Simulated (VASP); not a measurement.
Set up this calculation in VASP 6.6.1, as the native input.

```
Task                   : single point
Functional             : LDA
Potentials or basis    : VASP PAW LDA potentials, release 64 (Al, Co)
Cutoff                 : 520 eV
k mesh                 : 9 × 9 × 21
Occupations            : gaussian, width 0.1 eV
Spin                   : no spin polarisation
Dipole correction      : no
Further INCAR settings : ALGO = Fast; EDIFF = 1e-06; NBANDS = 13; ISYM = 0
```

The structure of AlCo lies in POSCAR:

```
AlCo
1.0
    3.9621891105      0.0000000054     -0.0002730018
   -1.9810945505      3.4313564270      0.0002730018
   -1.9812053097      1.1438494189      1.6110227072
Al Co
1 1
Direct
    0.0000000000      0.0000000000      0.0000000000
    0.5000000000      0.5000000000      0.5000000000
```

The input as run:

INCAR

```
  ALGO = Fast
  EDIFF = 1E-6
  ENCUT = 520
  GGA = CA
  ISIF = 2
  ISMEAR = 0
  ISYM = 0
  LASPH = True
  LCHARG = False
  LREAL = False
  LWAVE = False
  NBANDS = 13
  NELM = 100
  PREC = Accurate
  SIGMA = 0.1
```

KPOINTS

```
k-points
0
Gamma
  9 9 21
```

Potentials or basis: VASP PAW LDA potentials, release 64 (Al, Co).

Launch:

```bash
$ cat potpaw_LDA.64/Al/POTCAR potpaw_LDA.64/Co/POTCAR > POTCAR
$ mpirun -np 1 vasp_std > vasp.out
```

It gave:

The pressure is -1.0 GPa and the band gap on the k mesh is zero (bands 6 and 7 overlap by 2.49 eV).

Caveat: the run has no spin polarisation.

Run time: 10 min on 1 thread of AMD EPYC 7R43 64-Core Processor (Zen 3), on a shared host, peak memory 0.32 GiB.
